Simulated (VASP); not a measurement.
# Ni (Fm-3m) in VASP: single point with PBE

Aim: the single point of Ni with PBE.

Program: VASP 6.6.1. These are calculated values, not measurements. Logs are shortened: lines on timing, memory, paths and dates and some standing lists are left out, and cuts for length are marked.

## 1. The cell of the first run

Symmetry: Fm-3m, No. 225, cubic system. Conventional cell: a = 3.520 Å, b = 3.520 Å, c = 3.520 Å, α = 90.00°, β = 90.00°, γ = 90.00°. Within 3.3 Å of Ni (site symmetry m-3m) lie 12 Ni at 2.49 Å.

## 2. Single point, PBE, collinear spin, ferromagnetic start

Input file INCAR:

```
SYSTEM = Ni
ALGO     = Normal         ! electronic algorithm
EDIFF    = 1E-6           ! SCF threshold, eV
ENCUT    = 600            ! plane-wave cutoff, eV
GGA      = PE             ! functional
GGA_COMPAT= .False.      
ISIF     = 2              ! what is computed and relaxed
ISMEAR   = 1              ! smearing method
ISPIN    = 2              ! spin polarisation
LASPH    = .True.         ! aspherical terms in the spheres
LCHARG   = .False.        ! write CHGCAR
LMAXMIX  = 4              ! l up to which the mixer works
LORBIT   = 11             ! projections on sites
LREAL    = .False.        ! projectors in reciprocal space
LWAVE    = .False.        ! write WAVECAR
MAGMOM   = 0.7            ! initial moments
NBANDS   = 15             ! bands
NELM     = 200            ! most SCF steps
PREC     = Accurate       ! precision mode
SIGMA    = 0.1            ! smearing width, eV
```

Input file KPOINTS:

```
k-points
0
Gamma
  19 19 19
  0 0 0
```

Input file POSCAR:

```
Ni
1.0
    0.0000000000      1.7601245225      1.7601245225
    1.7601245225      0.0000000000      1.7601245225
    1.7601245225      1.7601245225      0.0000000000
Ni
1
Direct
    0.0000000000      0.0000000000      0.0000000000
```

Potentials or basis: VASP PAW PBE potentials, release 64 (Ni).

Started as:

```
$ cat potpaw_PBE.64/Ni/POTCAR > POTCAR
$ mpirun -np 1 vasp_std > vasp.out
```

OUTCAR:

```text
SYSTEM = Ni
   EDIFF = 1E-6
   ENCUT = 600
   GGA = PE
   ISIF = 2
   ISMEAR = 1
   ISPIN = 2
   LASPH = .True.
   LORBIT = 11
   LREAL = .False.
   NELM = 200
   PREC = Accurate

 ion  position               nearest neighbor table
   1  0.000  0.000  0.000-

  LATTYP: Found a face centered cubic cell.
 ALAT       =     3.5202490450

  Lattice vectors:

 A1 = (   0.0000000000,   1.7601245225,   1.7601245225)
 A2 = (   1.7601245225,   0.0000000000,   1.7601245225)
 A3 = (   1.7601245225,   1.7601245225,   0.0000000000)

Analysis of symmetry for initial positions (statically):
=====================================================================
 Subroutine PRICEL returns:
 Original cell was already a primitive cell.

 Routine SETGRP: Setting up the symmetry group for a
 face centered cubic supercell.

 Subroutine GETGRP returns: Found 48 space group operations
 (whereof 48 operations were pure point group operations)
 out of a pool of 48 trial point group operations.

The static configuration has the point symmetry O_h .

Analysis of symmetry for dynamics (positions and initial velocities):
=====================================================================
 Subroutine PRICEL returns:
 Original cell was already a primitive cell.

 Routine SETGRP: Setting up the symmetry group for a
 face centered cubic supercell.

 Subroutine GETGRP returns: Found 48 space group operations
 (whereof 48 operations were pure point group operations)
 out of a pool of 48 trial point group operations.

The dynamic configuration has the point symmetry O_h .

Analysis of structural, dynamic, and magnetic symmetry:
=====================================================================
 Subroutine PRICEL returns:
 Original cell was already a primitive cell.

 Routine SETGRP: Setting up the symmetry group for a
 face centered cubic supercell.

 Subroutine GETGRP returns: Found 48 space group operations
 (whereof 48 operations were pure point group operations)
 out of a pool of 48 trial point group operations.

The overall configuration has the point symmetry O_h .

 Subroutine INISYM returns: Found 48 space group operations
 (whereof 48 operations are pure point group operations),
 and found     1 'primitive' translations

----------------------------------------------------------------------------------------

                                     Primitive cell

  volume of cell :      10.9059

  direct lattice vectors                    reciprocal lattice vectors
     0.000000000  1.760124522  1.760124522    -0.284070811  0.284070811  0.284070811
     1.760124522  0.000000000  1.760124522     0.284070811 -0.284070811  0.284070811
     1.760124522  1.760124522  0.000000000     0.284070811  0.284070811 -0.284070811

  length of vectors
     2.489191971  2.489191971  2.489191971     0.492025077  0.492025077  0.492025077

  position of ions in fractional coordinates (direct lattice)
     0.000000000  0.000000000  0.000000000

  ion indices of the primitive-cell ions
   primitive index   ion index
                 1           1

----------------------------------------------------------------------------------------

 KPOINTS: k-points

Automatic generation of k-mesh.
 Grid dimensions read from file:
 generate k-points for:   19   19   19

 Generating k-lattice:

  Cartesian coordinates                     Fractional coordinates (reciprocal lattice)
    -0.014951095  0.014951095  0.014951095     0.052631579  0.000000000  0.000000000
     0.014951095 -0.014951095  0.014951095     0.000000000  0.052631579  0.000000000
     0.014951095  0.014951095 -0.014951095     0.000000000  0.000000000  0.052631579

  Length of vectors
     0.025896057  0.025896057  0.025896057

  Shift w.r.t. Gamma in fractional coordinates (k-lattice)
     0.000000000  0.000000000  0.000000000

 Subroutine IBZKPT returns following result:
 ===========================================

 Found    220 irreducible k-points:

 Following reciprocal coordinates:
            Coordinates               Weight
  0.000000  0.000000  0.000000      1.000000
  0.052632  0.000000  0.000000      8.000000
  0.105263  0.000000  0.000000      8.000000
  0.157895  0.000000  0.000000      8.000000
  0.210526  0.000000  0.000000      8.000000
  0.263158  0.000000  0.000000      8.000000
[... 16 lines left out ...]
 -0.315789  0.052632  0.000000     24.000000
 -0.263158  0.052632  0.000000     24.000000
 [... further k-points ...]
   k-points           NKPTS =    220   k-points in BZ     NKDIM =    220   number of bands    NBANDS=     15
   number of dos      NEDOS =    301   number of ions     NIONS =      1
   total plane-waves  NPLWV =   8000
   dimension x,y,z NGX =    20 NGY =   20 NGZ =   20
   dimension x,y,z NGXF=    40 NGYF=   40 NGZF=   40
   ions per type =               1
   NGX,Y,Z   is equivalent  to a cutoff of  13.36, 13.36, 13.36 a.u.
   NGXF,Y,Z  is equivalent  to a cutoff of  26.71, 26.71, 26.71 a.u.
 SYSTEM =  Ni
   PREC   = accura    normal or accurate (medium, high low for compatibility)
   ISTART =      0    job   : 0-new  1-cont  2-samecut
   ICHARG =      2    charge: 1-file 2-atom 10-const
   ISPIN  =      2    spin polarized calculation?
   LNONCOLLINEAR =      F non collinear calculations
   LSORBIT =      F    spin-orbit coupling
   LASPH  =      T    aspherical Exc in radial PAW
   ENCUT  =  600.0 eV  44.10 Ry    6.64 a.u.   4.97  4.97  4.97*2*pi/ulx,y,z
   NELM   =    200;   NELMIN=  2; NELMDL= -5     # of ELM steps
   EDIFF  = 0.1E-05   stopping-criterion for ELM
   LREAL  =      F    real-space projection
   EDIFFG = 0.1E-04   stopping-criterion for IOM
   NSW    =      0    number of steps for IOM
   IBRION =     -1    ionic relax: 0-MD 1-quasi-New 2-CG
   NFREE  =      0    steps in history (QN), initial steepest desc. (CG)
   ISIF   =      2    stress and relaxation
   ISYM   =      2    0-nonsym 1-usesym 2-fastsym
   POTIM  = 0.5000    time-step for ionic-motion
   TEBEG  =    0.0;   TEEND  =   0.0 temperature during run
   PSTRESS=    0.0 pullay stress
   NELECT =      10.0000    total number of electrons
   NUPDOWN=      -1.0000    fix difference up-down
   EMIN   =  10.00;   EMAX   =-10.00  energy-range for DOS
   EFERMI =   0.00;   METHOD = LEGACY
   ISMEAR =     1;   SIGMA  =   0.10  broadening in eV -4-tet -1-fermi 0-gaus
   EFERMI_NEDOS =   21; number of points for ismear=-14 and -15
   IALGO  =     38    algorithm
   IMIX   =      4    mixing-type and parameters
     AMIX     =   0.40;   BMIX     =  1.00
     AMIX_MAG =   1.60;   BMIX_MAG =  1.00
  volume/ion in A,a.u.               =      10.91        73.60
  Fermi-wavevector in a.u.,A,eV,Ry     =   1.590455  3.005525 34.416586  2.529548
  Thomas-Fermi vector in A             =   2.689147
   LORBIT       =     11    0 simple, 1 ext, 2 COOP (PROOUT), +10 PAW based schemes
   GGA     = PE    functional components
   LHFCALC =     F    Hartree Fock is set to
   AEXX    =    0.0000 exact exchange contribution
   IVDW    =     0    specifies the selected vdW correction
   LEPSILON=     F    determine dielectric tensor
   LRPA    =     F    only Hartree local field effects (RPA)
 spin polarized calculation
 Methfessel and Paxton  Order N= 1 SIGMA  =   0.10
  energy-cutoff  :      600.00
  volume of cell :       10.91
 maximum number of plane-waves:       376
   NGX =  9   NGY =  9   NGZ =  9

 number of electron      10.0000009 magnetization       0.6544791

 Free energy of the ion-electron system (eV)
  ---------------------------------------------------
  ext. energy  EPLUGINS =         0.00000000
  ---------------------------------------------------
  free energy    TOTEN  =        -5.46864469 eV

  energy without entropy =       -5.46911622  energy(sigma->0) =       -5.46880187

 E-fermi :   9.3609     XC(G=0): -13.2417

 val. band max:        9.3582684843   @ k =  -0.3684   0.2632   0.0526
 cond. band min:       9.3649136569   @ k =  -0.3158   0.3684   0.0526
 fundamental gap:      0.0066451726
 Fermi energy:         9.3608671276

 spin component 1

 k-point     1 :       0.0000    0.0000    0.0000
  band No.  band energies     occupation
      1       0.3481      1.00000
      2       6.8932      1.00000
      3       6.8932      1.00000
      4       6.8932      1.00000
      5       8.0727      1.00000
      6       8.0727      1.00000
      7      33.0481      0.00000
      8      36.8869      0.00000
      9      36.8869      0.00000
     10      36.8869      0.00000
     11      39.8129      0.00000
     12      39.8129      0.00000
     13      39.8129      0.00000
     14      42.7893      0.00000
     15      49.0535      0.00000
[... 397 lines left out ...]
 k-point    24 :      -0.2632    0.0526    0.0000
  band No.  band energies     occupation
      1       3.1278      1.00000
      2       6.5664      1.00000
      3       7.0948      1.00000
      4       7.1435      1.00000
      5       8.0849      1.00000
      6       8.4000      1.00000
      7      22.3108      0.00000
      8      31.2216      0.00000
      9      34.2594      0.00000
     10      36.3647      0.00000
     11      38.2543      0.00000
     12      39.5554      0.00000
     13      43.3392      0.00000
     14      46.3213      0.00000
     15      48.8257      0.00000

 [... further k-points ...]

 spin component 2

 k-point     1 :       0.0000    0.0000    0.0000
  band No.  band energies     occupation
      1       0.3144      1.00000
      2       7.6807      1.00000
      3       7.6807      1.00000
      4       7.6807      1.00000
      5       8.6810      1.00000
      6       8.6810      1.00000
      7      32.8804      0.00000
      8      36.8703      0.00000
      9      36.8703      0.00000
     10      36.8703      0.00000
     11      39.9206      0.00000
     12      39.9206      0.00000
     13      39.9206      0.00000
     14      42.6685      0.00000
     15      49.2608      0.00000
[... 397 lines left out ...]
 k-point    24 :      -0.2632    0.0526    0.0000
  band No.  band energies     occupation
      1       3.1545      1.00000
      2       7.2048      1.00000
      3       7.7888      1.00000
      4       7.8438      1.00000
      5       8.7912      1.00000
      6       9.1091      1.00107
      7      22.4816      0.00000
      8      31.2288      0.00000
      9      34.2317      0.00000
     10      36.4724      0.00000
     11      38.2829      0.00000
     12      39.5485      0.00000
     13      43.3531      0.00000
     14      46.4172      0.00000
     15      48.9822      0.00000

 [... further k-points ...]

------------------------ aborting loop because EDIFF is reached ----------------------------------------

  FORCE on cell =-STRESS in cart. coord.  units (eV):
  Direction    XX          YY          ZZ          XY          YZ          ZX
  --------------------------------------------------------------------------------------
  -------------------------------------------------------------------------------------
  Total       -0.0266129     -0.0266129     -0.0266129     -0.0000000      0.0000000     -0.0000000
  in kB       -3.9096910     -3.9096910     -3.9096910     -0.0000000      0.0000000     -0.0000000
  external PRESSURE =      -3.9096910 kB  Pullay stress =       0.0000000 kB

 VOLUME and BASIS-vectors are now :
 -----------------------------------------------------------------------------
  energy-cutoff  :      600.00
  volume of cell :       10.91
      direct lattice vectors                 reciprocal lattice vectors
     0.000000000  1.760124522  1.760124522    -0.284070811  0.284070811  0.284070811
     1.760124522  0.000000000  1.760124522     0.284070811 -0.284070811  0.284070811
     1.760124522  1.760124522  0.000000000     0.284070811  0.284070811 -0.284070811

 POSITION                                       TOTAL-FORCE (eV/Angst)
 -----------------------------------------------------------------------------------
      0.00000      0.00000      0.00000        -0.000000     -0.000000      0.000000
 -----------------------------------------------------------------------------------
    total drift:                                0.000000      0.000000      0.000000

  FREE ENERGIE OF THE ION-ELECTRON SYSTEM (eV)
  ---------------------------------------------------
  free  energy   TOTEN  =        -5.4686446935 eV

  energy  without entropy=       -5.4691162165  energy(sigma->0) =       -5.46880187

 total charge

# of ion       s       p       d       tot
------------------------------------------
    1        0.497   0.496   8.312   9.305

 magnetization (x)

# of ion       s       p       d       tot
------------------------------------------
    1       -0.006  -0.025   0.698   0.667
```

It took 95 s on 1 thread of Intel Xeon (Emerald Rapids), shared host; peak memory 0.18 GiB.

What came out:

* Free energy: -5.4686 eV
* Pressure: -0.4 GPa
* Net moment: 0.65 μB per cell
* Site moments: Ni +0.67 μB
* Valence electrons inside the program's atomic spheres: Ni 9.30

Levels at points of the mesh, in eV from the Fermi level:
Spin up:
| k point | band 1 | band 2 | band 3 | band 4 | band 5 | band 6 | band 7 | band 8 | band 9 | band 10 |
| --- | --- | --- | --- | --- | --- | --- | --- | --- | --- | --- |
| (0.00, 0.00, 0.00) | -9.01 | -2.47 | -2.47 | -2.47 | -1.29 | -1.29 | 23.69 | 27.53 | 27.53 | 27.53 |
Spin down:
```tsv
k point	band 1	band 2	band 3	band 4	band 5	band 6	band 7	band 8	band 9	band 10
(0.00, 0.00, 0.00)	-9.05	-1.68	-1.68	-1.68	-0.68	-0.68	23.52	27.51	27.51	27.51
```
